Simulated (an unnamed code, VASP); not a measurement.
Be2C: VASP beside the unnamed code

```
C Be
1.0
     0.00000    2.19349    2.19349
     2.19349    0.00000    2.19349
     2.19349    2.19349    0.00000
C Be
1 2
Direct
  0.00000 0.00000 0.00000
  0.75000 0.75000 0.75000
  0.25000 0.25000 0.25000
```

Change from the starting cell: volume scaled by 1.04.

Alike in both runs: task single point; functional LDA; k mesh 11 × 11 × 11; occupations fermi-dirac, width 0.05 eV; no spin polarisation.

```csv
,VASP,unnamed code
version,VASP 6.6.1,unnamed code
potentials or method,"VASP PAW LDA potentials, release 64 (C, Be), cutoff 600 eV","all-electron LAPW, scalar-relativistic"
```

The unnamed code gave:

```
gap on the k mesh at the Fermi level (eV) : 1.25
least direct gap on the mesh (eV)         : 3.95
pressure (GPa)                            : -15.5
```

Which values does VASP return?

gap on the k mesh at the Fermi level (eV): 1.25; least direct gap on the mesh (eV): 3.95; pressure (GPa): -15.1.

LDA's correlation is that of Perdew and Zunger in VASP and of Perdew and Wang (1992) in the unnamed code. The unnamed code ran all-electron here, and VASP with PAW potentials.

How long it took:

|  | VASP | unnamed code |
| --- | --- | --- |
| wall time | not given | 2.2 s |
| run on | 1 core | 2 threads |
| processor | Intel Xeon 6975P-C (Granite Rapids) | Arm Neoverse V1 |
| launch command | `mpirun -np 1 vasp_std > vasp.out` | `dft run input.yaml --threads 2 --pin off --max-ram 6144MiB --backend cpu --events-out ev --progress --plain --runs-dir out` |

Each run was timed once on a host shared with other jobs, which can slow it. A time includes anything else that the run computed. The unnamed code was a development build. These times show the scale of the cost.
